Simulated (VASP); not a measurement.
**ScHO2: single point with PBEsol**

Crystal: ScHO2.

```
Sc H O
1.0
     1.59559    0.92122    4.65096
    -1.59559    0.92122    4.65096
     0.00000   -1.84243    4.65096
Sc H O
1 1 2
Direct
  0.00000 0.00000 0.00000
  0.50000 0.50000 0.50000
  0.58970 0.58970 0.58970
  0.41030 0.41030 0.41030
```

```yaml
Program: VASP 6.6.1
Task: single point
Functional: PBEsol
Potentials_or_basis: VASP PAW PBE potentials, release 64 (Sc_sv, H, O)
Cutoff: 600 eV
k_mesh: 7 × 7 × 7
Occupations: gaussian, width 0.02 eV
Spin: no spin polarisation
```

```
Pressure               : -5.5 GPa
Largest force          : 0.265 eV/Å
Band gap on the k mesh : 4.02 eV (least direct gap 4.43 eV)
```

Forces on the atoms (eV/Å):
```
Sc   0.000  0.000  0.000
H    0.000  0.000  0.000
O    0.000  0.000 -0.265
O    0.000  0.000  0.265
```

Stress tensor (GPa, compression positive):
```
 -1.50   0.00   0.00
  0.00  -1.50   0.00
  0.00   0.00 -13.60
```

Levels at points of the mesh, in eV from the valence-band top:
```csv
k point,band 9,band 10,band 11,band 12,band 13,band 14,band 15,band 16
"(0.00, 0.00, 0.00)",-2.08,-0.37,-0.37,-0.17,4.83,4.93,4.93,5.92
```

Run time: 2.6 min on 1 thread of Intel Xeon 8481C, on a shared host, peak memory 0.27 GiB.

Caveat: the stress differs along the axes, from -14 to -2 GPa; the PAW data sets were made with another functional, which shifts forces and pressure a little. A k mesh can miss the band edges.
